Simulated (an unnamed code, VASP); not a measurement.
# HRh8: VASP beside the unnamed code

```
Rh H
1.0
     5.36502    0.00000    0.00000
     0.00000    3.79364    0.00000
     0.00000    0.00000   21.24008
Rh H
8 1
Direct
  0.25000 0.50000 0.18832
  0.75000 0.50000 0.18832
  0.00000 0.00000 0.25147
  0.50000 0.00000 0.25147
  0.25000 0.50000 0.31535
  0.75000 0.50000 0.31535
  0.00000 0.00000 0.37383
  0.50000 0.00000 0.37383
  0.16667 0.37500 0.49153
```

Alike in both runs: task single point; functional PBE; dispersion D3(BJ); k mesh 5 × 7 × 1; occupations gaussian, width 0.1 eV; no spin polarisation.

```csv
,VASP,unnamed code
version,VASP 6.6.1,unnamed code
potentials or method,"VASP PAW PBE potentials, release 64 (Rh_pv, H)","scalar-relativistic, plane waves, PAW"
plane-wave cutoff (eV),520,420
valence electrons in the cell,121,137
```

The unnamed code gave:

- gap on the k mesh at the Fermi level (eV): none
- rms of the force components (eV/Å): 0.398

Q: What did VASP give for the same quantities?

A: gap on the k mesh at the Fermi level (eV): none; rms of the force components (eV/Å): 0.399.

Atom by atom the forces differ by 0.002 eV/Å (rms over components). A gap of «none» marks a metal or a gap that the smearing closes. VASP's potentials hold 121 valence electrons a cell and the unnamed code's 137, so a difference there can come from the potentials and not from the codes.

Cost of the runs:

|  | VASP | unnamed code |
| --- | --- | --- |
| wall time | not given | 41 s |
| run on | 1 core | 2 threads |
| processor | Intel Xeon Platinum 8259CL (Skylake/Cascade Lake) | Arm Neoverse V1 |
| launch command | `mpirun -np 1 vasp_std > vasp.out` | `dft run input.yaml --threads 2 --pin off --max-ram 6144MiB --backend cpu --events-out ev --progress --plain --runs-dir out` |

Each run was timed once on a shared host, so it is rough. A run may also have computed things that aren't shown. The unnamed code was a development build. These times show the scale of the cost.
